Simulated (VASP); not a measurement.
# Au in VASP: notebook

Runs on Au. Level: PBEsol. Tasks: single point.

Program: VASP 6.6.1. These are calculated values, not measurements. Logs are shortened: lines on timing, memory, paths and dates and some standing lists are left out, and cuts for length are marked.

**1. The cell of the first run**

The cell holds a slab with vacuum, 6 atoms: a = 2.888 Å, b = 2.888 Å, c = 26.789 Å, α = 90.00°, β = 90.00°, γ = 120.00°.

**2. Single point, PBEsol**

The input, INCAR:

```
PREC = Accurate
ENCUT = 520
EDIFF = 1E-7
ISMEAR = 0
SIGMA = 0.1
LREAL = False
LASPH = True
NELM = 60
ALGO = Normal
ISIF = 2
LWAVE = False
LCHARG = True
LDIPOL = True
IDIPOL = 3
DIPOL = 0.5 0.5 0.500
GGA = PS
LELF = True
LVHAR = True
LVACPOTAV = True
NBANDS = 42
```

The input, KPOINTS:

```
Automatic mesh
0
Gamma
  12 12 1
```

The input, POSCAR:

```
Au
1.0
    2.8876281861      0.0000000000      0.0000000000
   -1.4438140931      2.5007593659      0.0000000000
    0.0000000000      0.0000000000     26.7886927049
Au
6
Direct
    0.6666666667      0.3333333333      0.2799688691
    0.3333333333      0.6666666667      0.3679813214
    0.0000000000      0.0000000000      0.4559937738
    0.6666666667      0.3333333333      0.5440062262
    0.3333333333      0.6666666667      0.6320186786
    0.0000000000      0.0000000000      0.7200311309
```

Potentials or basis: VASP PAW PBE potentials, release 64 (Au).

Command:

```sh
$ cat potpaw_PBE.64/Au/POTCAR > POTCAR
$ mpirun -np 1 vasp_std > vasp.out
```

OUTCAR:

```text
PREC = Accurate
   ENCUT = 520
   EDIFF = 1E-7
   ISMEAR = 0
   LREAL = False
   LASPH = True
   NELM = 60
   ISIF = 2
   GGA = PS

 ion  position               nearest neighbor table
   1  0.667  0.333  0.280-   2 2.89   2 2.89   2 2.89
   2  0.333  0.667  0.368-   1 2.89   1 2.89   1 2.89   3 2.89   3 2.89   3 2.89
   3  0.000  0.000  0.456-   4 2.89   2 2.89   4 2.89   2 2.89   4 2.89   2 2.89
   4  0.667  0.333  0.544-   5 2.89   3 2.89   5 2.89   3 2.89   3 2.89   5 2.89
   5  0.333  0.667  0.632-   6 2.89   6 2.89   6 2.89   4 2.89   4 2.89   4 2.89
   6  0.000  0.000  0.720-   5 2.89   5 2.89   5 2.89

  LATTYP: Found a hexagonal cell.
 ALAT       =     2.8876281861
 C/A-ratio  =     9.2770574944

  Lattice vectors:

 A1 = (   2.8876281861,   0.0000000000,   0.0000000000)
 A2 = (  -1.4438140931,   2.5007593659,   0.0000000000)
 A3 = (   0.0000000000,   0.0000000000,  26.7886927049)

Analysis of symmetry for initial positions (statically):
=====================================================================
 Subroutine PRICEL returns:
 Original cell was already a primitive cell.

 Routine SETGRP: Setting up the symmetry group for a
 hexagonal supercell.

 Subroutine GETGRP returns: Found 12 space group operations
 (whereof  6 operations were pure point group operations)
 out of a pool of 24 trial point group operations.

The static configuration has the point symmetry C_3v.
 The point group associated with its full space group is D_3d.

Analysis of symmetry for dynamics (positions and initial velocities):
=====================================================================
 Subroutine PRICEL returns:
 Original cell was already a primitive cell.

 Routine SETGRP: Setting up the symmetry group for a
 hexagonal supercell.

 Subroutine GETGRP returns: Found 12 space group operations
 (whereof  6 operations were pure point group operations)
 out of a pool of 24 trial point group operations.

The dynamic configuration has the point symmetry C_3v.
 The point group associated with its full space group is D_3d.

 Subroutine INISYM returns: Found 12 space group operations
 (whereof  6 operations are pure point group operations),
 and found     1 'primitive' translations

----------------------------------------------------------------------------------------

                                     Primitive cell

  volume of cell :     193.4482

  direct lattice vectors                    reciprocal lattice vectors
     2.887628186  0.000000000  0.000000000     0.346304973  0.199939269  0.000000000
    -1.443814093  2.500759366  0.000000000     0.000000000  0.399878538  0.000000000
     0.000000000  0.000000000 26.788692705     0.000000000  0.000000000  0.037329183

  length of vectors
     2.887628186  2.887628186 26.788692705     0.399878538  0.399878538  0.037329183

  position of ions in fractional coordinates (direct lattice)
     0.666666667  0.333333333  0.279968869
     0.333333333  0.666666667  0.367981321
     0.000000000  0.000000000  0.455993774
     0.666666667  0.333333333  0.544006226
     0.333333333  0.666666667  0.632018679
     0.000000000  0.000000000  0.720031131

  ion indices of the primitive-cell ions
   primitive index   ion index
                 1           1
                 2           2
                 3           3
                 4           4
                 5           5
                 6           6

----------------------------------------------------------------------------------------

 KPOINTS: Automatic mesh

Automatic generation of k-mesh.
 Grid dimensions read from file:
 generate k-points for:   12   12    1

 Generating k-lattice:

  Cartesian coordinates                     Fractional coordinates (reciprocal lattice)
     0.028858748  0.016661606  0.000000000     0.083333333  0.000000000  0.000000000
     0.000000000  0.033323212  0.000000000     0.000000000  0.083333333  0.000000000
     0.000000000  0.000000000  0.037329183     0.000000000  0.000000000  1.000000000

  Length of vectors
     0.033323212  0.033323212  0.037329183

  Shift w.r.t. Gamma in fractional coordinates (k-lattice)
     0.000000000  0.000000000  0.000000000

 Subroutine IBZKPT returns following result:
 ===========================================

 Found     19 irreducible k-points:

 Following reciprocal coordinates:
            Coordinates               Weight
  0.000000  0.000000  0.000000      1.000000
  0.083333 -0.000000  0.000000      6.000000
  0.166667  0.000000  0.000000      6.000000
  0.250000  0.000000  0.000000      6.000000
  0.333333  0.000000  0.000000      6.000000
  0.416667  0.000000  0.000000      6.000000
[... 11 lines left out ...]
  0.333333  0.250000  0.000000     12.000000
  0.333333  0.333333  0.000000      2.000000
   k-points           NKPTS =     19   k-points in BZ     NKDIM =     19   number of bands    NBANDS=     42
   number of dos      NEDOS =    301   number of ions     NIONS =      6
   total plane-waves  NPLWV = 115200
   dimension x,y,z NGX =    24 NGY =   24 NGZ =  200
   dimension x,y,z NGXF=    48 NGYF=   48 NGZF=  400
   ions per type =               6
   NGX,Y,Z   is equivalent  to a cutoff of  13.82, 13.82, 12.41 a.u.
   NGXF,Y,Z  is equivalent  to a cutoff of  27.63, 27.63, 24.82 a.u.
 SYSTEM =  unknown system
   PREC   = accura    normal or accurate (medium, high low for compatibility)
   ISTART =      0    job   : 0-new  1-cont  2-samecut
   ICHARG =      2    charge: 1-file 2-atom 10-const
   ISPIN  =      1    spin polarized calculation?
   LNONCOLLINEAR =      F non collinear calculations
   LSORBIT =      F    spin-orbit coupling
   LASPH  =      T    aspherical Exc in radial PAW
   ENCUT  =  520.0 eV  38.22 Ry    6.18 a.u.   5.37  5.37 49.81*2*pi/ulx,y,z
   NELM   =     60;   NELMIN=  2; NELMDL= -5     # of ELM steps
   EDIFF  = 0.1E-06   stopping-criterion for ELM
   LREAL  =      F    real-space projection
   EDIFFG = 0.1E-05   stopping-criterion for IOM
   NSW    =      0    number of steps for IOM
   IBRION =     -1    ionic relax: 0-MD 1-quasi-New 2-CG
   NFREE  =      0    steps in history (QN), initial steepest desc. (CG)
   ISIF   =      2    stress and relaxation
   ISYM   =      2    0-nonsym 1-usesym 2-fastsym
   POTIM  = 0.5000    time-step for ionic-motion
   TEBEG  =    0.0;   TEEND  =   0.0 temperature during run
   PSTRESS=    0.0 pullay stress
   NELECT =      66.0000    total number of electrons
   NUPDOWN=      -1.0000    fix difference up-down
   EMIN   =  10.00;   EMAX   =-10.00  energy-range for DOS
   EFERMI =   0.00;   METHOD = LEGACY
   ISMEAR =     0;   SIGMA  =   0.10  broadening in eV -4-tet -1-fermi 0-gaus
   EFERMI_NEDOS =   21; number of points for ismear=-14 and -15
   IALGO  =     38    algorithm
   IMIX   =      4    mixing-type and parameters
     AMIX     =   0.40;   BMIX     =  1.00
     AMIX_MAG =   1.60;   BMIX_MAG =  1.00
  volume/ion in A,a.u.               =      32.24       217.58
  Fermi-wavevector in a.u.,A,eV,Ry     =   1.143935  2.161723 17.804402  1.308587
  Thomas-Fermi vector in A             =   2.280628
   LORBIT       =      0    0 simple, 1 ext, 2 COOP (PROOUT), +10 PAW based schemes
   GGA     = PS    functional components
   LHFCALC =     F    Hartree Fock is set to
   AEXX    =    0.0000 exact exchange contribution
   IVDW    =     0    specifies the selected vdW correction
   LEPSILON=     F    determine dielectric tensor
   LRPA    =     F    only Hartree local field effects (RPA)
 non-spin polarized calculation
 Gauss-broadening in eV      SIGMA  =   0.10
  energy-cutoff  :      520.00
  volume of cell :      193.45
 maximum number of plane-waves:      5295
 NGX is ok and might be reduce to    24

 number of electron      66.0000011 magnetization

 dipolmoment           0.000000      0.000000      0.000000 electrons x Angstroem

 Free energy of the ion-electron system (eV)
  ---------------------------------------------------
  ext. energy  EPLUGINS =         0.00000000
  ---------------------------------------------------
  free energy    TOTEN  =       -22.62235668 eV

  energy without entropy =      -22.60896678  energy(sigma->0) =      -22.61566173

 E-fermi :   2.3869     XC(G=0):  -7.4029

 val. band max:        2.3722870178   @ k =   0.2500   0.1667   0.0000
 cond. band min:       2.4442168322   @ k =   0.3333   0.1667   0.0000
 fundamental gap:      0.0719298145
 Fermi energy:         2.3869077930

 k-point     1 :       0.0000    0.0000    0.0000
  band No.  band energies     occupation
      1      -7.2986      2.00000
      2      -6.6937      2.00000
      3      -5.8305      2.00000
      4      -5.1052      2.00000
      5      -4.8200      2.00000
      6      -4.7972      2.00000
[... 34 lines left out ...]
     41       8.5401      0.00000
     42      10.2659      0.00000

 k-point     2 :       0.0833   -0.0000    0.0000
  band No.  band energies     occupation
      1      -7.0858      2.00000
      2      -6.4859      2.00000
      3      -5.6257      2.00000
      4      -4.9042      2.00000
      5      -4.6323      2.00000
      6      -4.6027      2.00000
[... 34 lines left out ...]
     41       8.6816      0.00000
     42      10.4001      0.00000

 k-point     3 :       0.1667    0.0000    0.0000
  band No.  band energies     occupation
      1      -6.4834      2.00000
      2      -5.9109      2.00000
      3      -5.0823      2.00000
      4      -4.3937      2.00000
      5      -4.1465      2.00000
      6      -4.0991      2.00000
[... 672 lines left out ...]
      4      -3.5330      2.00000
      5      -3.3338      2.00000
      6      -3.2965      2.00000
[... 34 lines left out ...]
     41       8.2093      0.00000
     42       8.9645      0.00000

 k-point    19 :       0.3333    0.3333    0.0000
  band No.  band energies     occupation
      1      -3.6339      2.00000
      2      -3.6339      2.00000
      3      -3.6161      2.00000
      4      -3.3315      2.00000
      5      -3.2621      2.00000
      6      -3.2621      2.00000
[... 34 lines left out ...]
     41       8.3806      0.00000
     42       8.3806      0.00000

------------------------ aborting loop because EDIFF is reached ----------------------------------------

  FORCE on cell =-STRESS in cart. coord.  units (eV):
  Direction    XX          YY          ZZ          XY          YZ          ZX
  --------------------------------------------------------------------------------------
  -------------------------------------------------------------------------------------
  Total       -3.1230695     -3.1230695     -0.3349706      0.0000000      0.0000000      0.0000000
  in kB      -25.8658962    -25.8658962     -2.7742946      0.0000000      0.0000000      0.0000000
  external PRESSURE =     -18.1686957 kB  Pullay stress =       0.0000000 kB

 VOLUME and BASIS-vectors are now :
 -----------------------------------------------------------------------------
  energy-cutoff  :      520.00
  volume of cell :      193.45
      direct lattice vectors                 reciprocal lattice vectors
     2.887628186  0.000000000  0.000000000     0.346304973  0.199939269  0.000000000
    -1.443814093  2.500759366  0.000000000     0.000000000  0.399878538  0.000000000
     0.000000000  0.000000000 26.788692705     0.000000000  0.000000000  0.037329183

 POSITION                                       TOTAL-FORCE (eV/Angst)
 -----------------------------------------------------------------------------------
      1.44381      0.83359      7.50000        -0.000000     -0.000000     -0.077313
     -0.00000      1.66717      9.85774        -0.000000      0.000000      0.172061
      0.00000      0.00000     12.21548         0.000000     -0.000000     -0.019634
      1.44381      0.83359     14.57322        -0.000000      0.000000      0.019634
     -0.00000      1.66717     16.93095         0.000000      0.000000     -0.172061
      0.00000      0.00000     19.28869        -0.000000      0.000000      0.077313
 -----------------------------------------------------------------------------------
    total drift:                               -0.000000      0.000000      0.000000

  FREE ENERGIE OF THE ION-ELECTRON SYSTEM (eV)
  ---------------------------------------------------
  free  energy   TOTEN  =       -22.6223566832 eV

  energy  without entropy=      -22.6089667808  energy(sigma->0) =      -22.61566173

 vacuum level on the upper side and lower side of the slab         7.667         7.667
```

Wall time 2.2 min (1 thread of Intel Xeon 6975P-C (Granite Rapids), shared host); peak memory 0.38 GiB.

What came out:

* Free energy: -22.6224 eV
* Largest force: 0.172 eV/Å
* Band gap on the k mesh: zero (bands 33 and 34 overlap by 4.67 eV)

Forces on the atoms (eV/Å):
```
Au   0.000  0.000 -0.077
Au   0.000  0.000  0.172
Au   0.000  0.000 -0.020
Au   0.000  0.000  0.020
Au   0.000  0.000 -0.172
Au   0.000  0.000  0.077
```

Levels at points of the mesh, in eV from the Fermi level:
```csv
k point,band 30,band 31,band 32,band 33,band 34,band 35,band 36,band 37,band 38,band 39
"(0.00, 0.00, 0.00)",-2.51,-2.51,-2.15,-2.15,-1.96,-1.96,-0.80,-0.12,4.30,4.97
"(0.50, 0.00, 0.00)",-1.51,-0.43,0.44,0.96,1.09,1.30,1.32,3.31,3.74,4.12
```

Caveat: the PAW data sets were made with another functional, which shifts forces and pressure a little; spin-orbit coupling is left out, which moves the levels of the heavy elements.

**3. Single point, PBEsol**

The input, INCAR:

```
SYSTEM = Au
PREC = Accurate
ENCUT = 520
EDIFF = 1E-6
ISMEAR = 0
SIGMA = 0.1
LREAL = .False.
LASPH = .True.
NELM = 80
ALGO = Normal
ISIF = 2
LWAVE = .False.
LCHARG = .False.
LDIPOL = .True.
IDIPOL = 3
DIPOL = 0.5 0.5 0.500
GGA = PS
NBANDS = 42
```

The input, KPOINTS:

```
regular mesh
0
Gamma
  12 12 1
  0 0 0
```

The input, POSCAR:

```
Au
1.0
    2.8876281861      0.0000000000      0.0000000000
   -1.4438140931      2.5007593659      0.0000000000
    0.0000000000      0.0000000000     26.7886927049
Au
6
Direct
    0.6666666667      0.3333333333      0.2801228357
    0.3333333333      0.6666666667      0.3690117310
    0.0000000000      0.0000000000      0.4563005927
    0.6666666667      0.3333333333      0.5436994118
    0.3333333333      0.6666666667      0.6309882717
    0.0000000000      0.0000000000      0.7198771570
```

Potentials or basis: VASP PAW PBE potentials, release 64 (Au).

Command:

```sh
$ cat potpaw_PBE.64/Au/POTCAR > POTCAR
$ mpirun -np 1 vasp_std > vasp.out
```

Run time: 2.3 min. Hardware: 1 thread of Intel Xeon 6975P-C (Granite Rapids), shared host; peak memory 0.38 GiB.

It converged, with:

```
Free energy            : -22.6266 eV
Largest force          : 0.007 eV/Å
Band gap on the k mesh : zero (bands 33 and 34 overlap by 4.65 eV)
```

Forces in eV/Å, atoms in the order of the input:
```
Au   0.000  0.000  0.007
Au   0.000  0.000 -0.001
Au   0.000  0.000  0.000
Au   0.000  0.000  0.000
Au   0.000  0.000  0.001
Au   0.000  0.000 -0.007
```

Levels at points of the mesh, in eV from the Fermi level:
| k point | band 30 | band 31 | band 32 | band 33 | band 34 | band 35 | band 36 | band 37 | band 38 | band 39 |
| --- | --- | --- | --- | --- | --- | --- | --- | --- | --- | --- |
| (0.00, 0.00, 0.00) | -2.49 | -2.49 | -2.15 | -2.15 | -1.96 | -1.96 | -0.79 | -0.11 | 4.35 | 4.98 |
| (0.50, 0.00, 0.00) | -1.50 | -0.44 | 0.44 | 0.96 | 1.08 | 1.30 | 1.32 | 3.32 | 3.73 | 4.12 |

Caveat: the PAW data sets were made with another functional, which shifts forces and pressure a little; spin-orbit coupling is left out, which moves the levels of the heavy elements.

The gap in the log of VASP goes by the Fermi energy; the results here count the filled bands.